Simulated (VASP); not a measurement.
Crystal: NiN2.

```
Ni N
1.0
     0.00000    2.26784    2.26784
     2.26784    0.00000    2.26784
     2.26784    2.26784    0.00000
Ni N
1 2
Cartesian
  0.0000 0.0000 0.0000
  1.1339 1.1339 1.1339
  3.4018 3.4018 3.4018
```

```yaml
Program: VASP 6.6.1
Task: relaxation of cell and atoms
Functional: PBE
Potentials_or_basis: VASP PAW PBE potentials, release 64 (Ni, N)
Cutoff: 600 eV
k_mesh: 6 × 6 × 6
Occupations: gaussian, width 0.1 eV
Spin: no spin polarisation
```

At the start: pressure 23.8 GPa; volume 7.78 Å³/atom.

Problem. Where does the relaxation end?

Solution. Over 3 steps the energy falls by 44.5 meV/atom and the volume is 8.43 Å³/atom (+8.4 %); space group Fm-3m (No. 225, to 0.1 Å) before and after.

The path:
```tsv
step	energy change (eV)	largest force (eV/Å)	pressure (GPa)	volume (Å³)
1	0.0000	0.0000	23.83	23.33
2	-0.0082	0.0000	-16.94	27.45
3	-0.1334	0.0000	-0.27	25.29
```

Final structure:
```xyz
3
Lattice="0.0000 2.3297 2.3297 2.3297 0.0000 2.3297 2.3297 2.3297 0.0000" Properties=species:S:1:pos:R:3 pbc="T T T"
Ni    0.0000    0.0000    0.0000
N     1.1649    1.1649    1.1649
N     3.4946    3.4946    3.4946
```

Caveat: the k points lie up to 0.39 Å⁻¹ apart in the final cell, too coarse for converged energies and pressures of a metal; the run has no spin polarisation.

Cost: the PBE cell relaxation behind this (3 atoms in its input) took 62 s on one MPI rank of Intel Xeon 8259CL. The command was `mpirun -np 1 vasp_std > vasp.out`. The host was shared with other jobs.
